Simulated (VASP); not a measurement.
# Ir (Fm-3m) in VASP: single point with PBEsol

Aim: the single point of Ir with PBEsol.

Everything below comes from runs of VASP 6.6.1. Logs are shortened: lines on timing, memory, paths and dates and some standing lists are left out, and cuts for length are marked.

**1. The cell of the first run**

The structure is cubic, space group Fm-3m (No. 225). The conventional cell has a = 3.830 Å, b = 3.830 Å, c = 3.830 Å, α = 90.00°, β = 90.00°, γ = 90.00°. Ir (site symmetry m-3m) has 12 Ir at 2.71 Å within 3.6 Å.

**2. Single point, PBEsol**

INCAR reads:

```
SYSTEM = Ir
ALGO = Normal ; EDIFF = 1E-6
ENCUT = 500 ; GGA = PS
GGA_COMPAT = .False. ; ISIF = 2
ISMEAR = 0 ; LASPH = .True.
LCHARG = .False. ; LREAL = .False.
LWAVE = .False. ; NBANDS = 10
NELM = 120 ; PREC = Accurate
SIGMA = 0.1
```

KPOINTS reads:

```
k-points
0
Gamma
  18 18 18
  0 0 0
```

POSCAR reads:

```
Ir
1.0
    0.0000000000      1.9150345150      1.9150345150
    1.9150345150      0.0000000000      1.9150345150
    1.9150345150      1.9150345150      0.0000000000
Ir
1
Direct
    0.0000000000      0.0000000000      0.0000000000
```

Potentials or basis: VASP PAW PBE potentials, release 64 (Ir).

Started as:

```console
$ cat potpaw_PBE.64/Ir/POTCAR > POTCAR
$ mpirun -np 1 vasp_std > vasp.out
```

OUTCAR:

```text
SYSTEM = Ir
   EDIFF = 1E-6
   ENCUT = 500
   GGA = PS
   ISIF = 2
   ISMEAR = 0
   LASPH = .True.
   LREAL = .False.
   NELM = 120
   PREC = Accurate

 ion  position               nearest neighbor table
   1  0.000  0.000  0.000-

  LATTYP: Found a face centered cubic cell.
 ALAT       =     3.8300690300

  Lattice vectors:

 A1 = (   0.0000000000,   1.9150345150,   1.9150345150)
 A2 = (   1.9150345150,   0.0000000000,   1.9150345150)
 A3 = (   1.9150345150,   1.9150345150,   0.0000000000)

Analysis of symmetry for initial positions (statically):
=====================================================================
 Subroutine PRICEL returns:
 Original cell was already a primitive cell.

 Routine SETGRP: Setting up the symmetry group for a
 face centered cubic supercell.

 Subroutine GETGRP returns: Found 48 space group operations
 (whereof 48 operations were pure point group operations)
 out of a pool of 48 trial point group operations.

The static configuration has the point symmetry O_h .

Analysis of symmetry for dynamics (positions and initial velocities):
=====================================================================
 Subroutine PRICEL returns:
 Original cell was already a primitive cell.

 Routine SETGRP: Setting up the symmetry group for a
 face centered cubic supercell.

 Subroutine GETGRP returns: Found 48 space group operations
 (whereof 48 operations were pure point group operations)
 out of a pool of 48 trial point group operations.

The dynamic configuration has the point symmetry O_h .

 Subroutine INISYM returns: Found 48 space group operations
 (whereof 48 operations are pure point group operations),
 and found     1 'primitive' translations

----------------------------------------------------------------------------------------

                                     Primitive cell

  volume of cell :      14.0462

  direct lattice vectors                    reciprocal lattice vectors
     0.000000000  1.915034515  1.915034515    -0.261091900  0.261091900  0.261091900
     1.915034515  0.000000000  1.915034515     0.261091900 -0.261091900  0.261091900
     1.915034515  1.915034515  0.000000000     0.261091900  0.261091900 -0.261091900

  length of vectors
     2.708267784  2.708267784  2.708267784     0.452224436  0.452224436  0.452224436

  position of ions in fractional coordinates (direct lattice)
     0.000000000  0.000000000  0.000000000

  ion indices of the primitive-cell ions
   primitive index   ion index
                 1           1

----------------------------------------------------------------------------------------

 KPOINTS: k-points

Automatic generation of k-mesh.
 Grid dimensions read from file:
 generate k-points for:   18   18   18

 Generating k-lattice:

  Cartesian coordinates                     Fractional coordinates (reciprocal lattice)
    -0.014505106  0.014505106  0.014505106     0.055555556  0.000000000  0.000000000
     0.014505106 -0.014505106  0.014505106     0.000000000  0.055555556  0.000000000
     0.014505106  0.014505106 -0.014505106     0.000000000  0.000000000  0.055555556

  Length of vectors
     0.025123580  0.025123580  0.025123580

  Shift w.r.t. Gamma in fractional coordinates (k-lattice)
     0.000000000  0.000000000  0.000000000

 Subroutine IBZKPT returns following result:
 ===========================================

 Found    195 irreducible k-points:

 Following reciprocal coordinates:
            Coordinates               Weight
  0.000000  0.000000  0.000000      1.000000
  0.055556  0.000000  0.000000      8.000000
  0.111111  0.000000  0.000000      8.000000
  0.166667  0.000000  0.000000      8.000000
  0.222222  0.000000  0.000000      8.000000
  0.277778  0.000000  0.000000      8.000000
[... 16 lines left out ...]
 -0.277778  0.055556  0.000000     24.000000
 -0.222222  0.055556  0.000000     24.000000
 [... further k-points ...]
   k-points           NKPTS =    195   k-points in BZ     NKDIM =    195   number of bands    NBANDS=     10
   number of dos      NEDOS =    301   number of ions     NIONS =      1
   total plane-waves  NPLWV =   8000
   dimension x,y,z NGX =    20 NGY =   20 NGZ =   20
   dimension x,y,z NGXF=    40 NGYF=   40 NGZF=   40
   ions per type =               1
   NGX,Y,Z   is equivalent  to a cutoff of  12.28, 12.28, 12.28 a.u.
   NGXF,Y,Z  is equivalent  to a cutoff of  24.55, 24.55, 24.55 a.u.
 SYSTEM =  Ir
   PREC   = accura    normal or accurate (medium, high low for compatibility)
   ISTART =      0    job   : 0-new  1-cont  2-samecut
   ICHARG =      2    charge: 1-file 2-atom 10-const
   ISPIN  =      1    spin polarized calculation?
   LNONCOLLINEAR =      F non collinear calculations
   LSORBIT =      F    spin-orbit coupling
   LASPH  =      T    aspherical Exc in radial PAW
   ENCUT  =  500.0 eV  36.75 Ry    6.06 a.u.   4.94  4.94  4.94*2*pi/ulx,y,z
   NELM   =    120;   NELMIN=  2; NELMDL= -5     # of ELM steps
   EDIFF  = 0.1E-05   stopping-criterion for ELM
   LREAL  =      F    real-space projection
   EDIFFG = 0.1E-04   stopping-criterion for IOM
   NSW    =      0    number of steps for IOM
   IBRION =     -1    ionic relax: 0-MD 1-quasi-New 2-CG
   NFREE  =      0    steps in history (QN), initial steepest desc. (CG)
   ISIF   =      2    stress and relaxation
   ISYM   =      2    0-nonsym 1-usesym 2-fastsym
   POTIM  = 0.5000    time-step for ionic-motion
   TEBEG  =    0.0;   TEEND  =   0.0 temperature during run
   PSTRESS=    0.0 pullay stress
   NELECT =       9.0000    total number of electrons
   NUPDOWN=      -1.0000    fix difference up-down
   EMIN   =  10.00;   EMAX   =-10.00  energy-range for DOS
   EFERMI =   0.00;   METHOD = LEGACY
   ISMEAR =     0;   SIGMA  =   0.10  broadening in eV -4-tet -1-fermi 0-gaus
   EFERMI_NEDOS =   21; number of points for ismear=-14 and -15
   IALGO  =     38    algorithm
   IMIX   =      4    mixing-type and parameters
     AMIX     =   0.40;   BMIX     =  1.00
     AMIX_MAG =   1.60;   BMIX_MAG =  1.00
  volume/ion in A,a.u.               =      14.05        94.79
  Fermi-wavevector in a.u.,A,eV,Ry     =   1.411353  2.667071 27.101690  1.991918
  Thomas-Fermi vector in A             =   2.533213
   LORBIT       =      0    0 simple, 1 ext, 2 COOP (PROOUT), +10 PAW based schemes
   GGA     = PS    functional components
   LHFCALC =     F    Hartree Fock is set to
   AEXX    =    0.0000 exact exchange contribution
   IVDW    =     0    specifies the selected vdW correction
   LEPSILON=     F    determine dielectric tensor
   LRPA    =     F    only Hartree local field effects (RPA)
 non-spin polarized calculation
 Gauss-broadening in eV      SIGMA  =   0.10
  energy-cutoff  :      500.00
  volume of cell :       14.05
 maximum number of plane-waves:       368
   NGX =  9   NGY =  9   NGZ =  9

 number of electron       9.0000000 magnetization

 Free energy of the ion-electron system (eV)
  ---------------------------------------------------
  ext. energy  EPLUGINS =         0.00000000
  ---------------------------------------------------
  free energy    TOTEN  =        -9.82322308 eV

  energy without entropy =       -9.81819947  energy(sigma->0) =       -9.82071127

 E-fermi :  10.4087     XC(G=0): -14.1437

 val. band max:       10.4015690608   @ k =   0.5000   0.2222   0.1111
 cond. band min:      10.4183576705   @ k =   0.3333   0.1111   0.0556
 fundamental gap:      0.0167886097
 Fermi energy:        10.4087085249

 k-point     1 :       0.0000    0.0000    0.0000
  band No.  band energies     occupation
      1      -0.8975      2.00000
      2       6.4249      2.00000
      3       6.4249      2.00000
      4       6.4249      2.00000
      5       9.1719      2.00000
      6       9.1719      2.00000
      7      24.6753      0.00000
      8      30.2920      0.00000
      9      30.2920      0.00000
     10      30.2920      0.00000

 k-point     2 :       0.0556    0.0000    0.0000
  band No.  band energies     occupation
      1      -0.7588      2.00000
      2       6.3496      2.00000
      3       6.4858      2.00000
      4       6.4858      2.00000
      5       9.1318      2.00000
      6       9.1318      2.00000
      7      24.9172      0.00000
      8      29.5386      0.00000
      9      30.5213      0.00000
     10      30.5213      0.00000

 k-point     3 :       0.1111    0.0000    0.0000
  band No.  band energies     occupation
      1      -0.3568      2.00000
      2       6.1563      2.00000
      3       6.6453      2.00000
      4       6.6453      2.00000
      5       9.0443      2.00000
      6       9.0443      2.00000
      7      25.5815      0.00000
      8      28.0732      0.00000
      9      31.1879      0.00000
     10      31.1879      0.00000

 k-point     4 :       0.1667    0.0000    0.0000
  band No.  band energies     occupation
      1       0.2591      2.00000
      2       5.9371      2.00000
      3       6.8249      2.00000
      4       6.8249      2.00000
      5       9.0094      2.00000
      6       9.0094      2.00000
      7      26.2659      0.00000
      8      26.7238      0.00000
      9      32.2286      0.00000
     10      32.2286      0.00000
[... 222 lines left out ...]
 k-point    22 :      -0.3333    0.0556    0.0000
  band No.  band energies     occupation
      1       2.2011      2.00000
      2       6.5235      2.00000
      3       6.6667      2.00000
      4       6.9290      2.00000
      5       9.9938      2.00000
      6      10.9091      0.00000
      7      21.1200      0.00000
      8      25.7082      0.00000
      9      31.1560      0.00000
     10      33.2377      0.00000

 k-point    23 :      -0.2778    0.0556    0.0000
  band No.  band energies     occupation
      1       1.9131      2.00000
      2       6.0897      2.00000
      3       6.7407      2.00000
      4       6.8508      2.00000
      5       9.3607      2.00000
      6      10.2913      1.90321
      7      22.9157      0.00000
      8      26.7287      0.00000
      9      32.2146      0.00000
     10      34.2141      0.00000

 k-point    24 :      -0.2222    0.0556    0.0000
  band No.  band energies     occupation
      1       1.3357      2.00000
      2       5.7448      2.00000
      3       6.8899      2.00000
      4       6.9838      2.00000
      5       8.8706      2.00000
      6       9.7446      2.00000
      7      24.5326      0.00000
      8      27.3646      0.00000
      9      32.4852      0.00000
     10      33.7091      0.00000

 [... further k-points ...]
[... 5 lines left out ...]
  --------------------------------------------------------------------------------------
  -------------------------------------------------------------------------------------
  Total        0.0897015      0.0897015      0.0897015      0.0000000      0.0000000     -0.0000000
  in kB       10.2317668     10.2317668     10.2317668      0.0000000      0.0000000     -0.0000000
  external PRESSURE =      10.2317668 kB  Pullay stress =       0.0000000 kB

 VOLUME and BASIS-vectors are now :
 -----------------------------------------------------------------------------
  energy-cutoff  :      500.00
  volume of cell :       14.05
      direct lattice vectors                 reciprocal lattice vectors
     0.000000000  1.915034515  1.915034515    -0.261091900  0.261091900  0.261091900
     1.915034515  0.000000000  1.915034515     0.261091900 -0.261091900  0.261091900
     1.915034515  1.915034515  0.000000000     0.261091900  0.261091900 -0.261091900

 POSITION                                       TOTAL-FORCE (eV/Angst)
 -----------------------------------------------------------------------------------
      0.00000      0.00000      0.00000         0.000000      0.000000      0.000000
 -----------------------------------------------------------------------------------
    total drift:                                0.000000      0.000000      0.000000

  FREE ENERGIE OF THE ION-ELECTRON SYSTEM (eV)
  ---------------------------------------------------
  free  energy   TOTEN  =        -9.8232230788 eV

  energy  without entropy=       -9.8181994670  energy(sigma->0) =       -9.82071127
```

Wall time 31 s (1 thread of Intel Xeon (Emerald Rapids), shared host); peak memory 0.15 GiB.

What came out:

```yaml
Free_energy: -9.8232 eV
Pressure: 1.0 GPa
Band_gap_on_the_k_mesh: zero (an odd number of electrons rules out a gap without spin polarisation)
```

Levels at points of the mesh, in eV from the Fermi level:
```
           k point  band 1  band 2  band 3  band 4  band 5  band 6  band 7  band 8  band 9
(0.00, 0.00, 0.00)  -11.31   -3.98   -3.98   -3.98   -1.24   -1.24   14.27   19.88   19.88
(0.50, 0.00, 0.00)   -8.26   -4.08   -4.08   -0.88    0.88    0.88    7.26   13.80   19.78
(0.50, 0.50, 0.00)   -8.06   -7.48    0.86    1.46    1.46    1.61   10.52   11.66   11.66
```

Caveat: the PAW data sets were made with another functional, which shifts forces and pressure a little; spin-orbit coupling is left out, which moves the levels of the heavy elements.
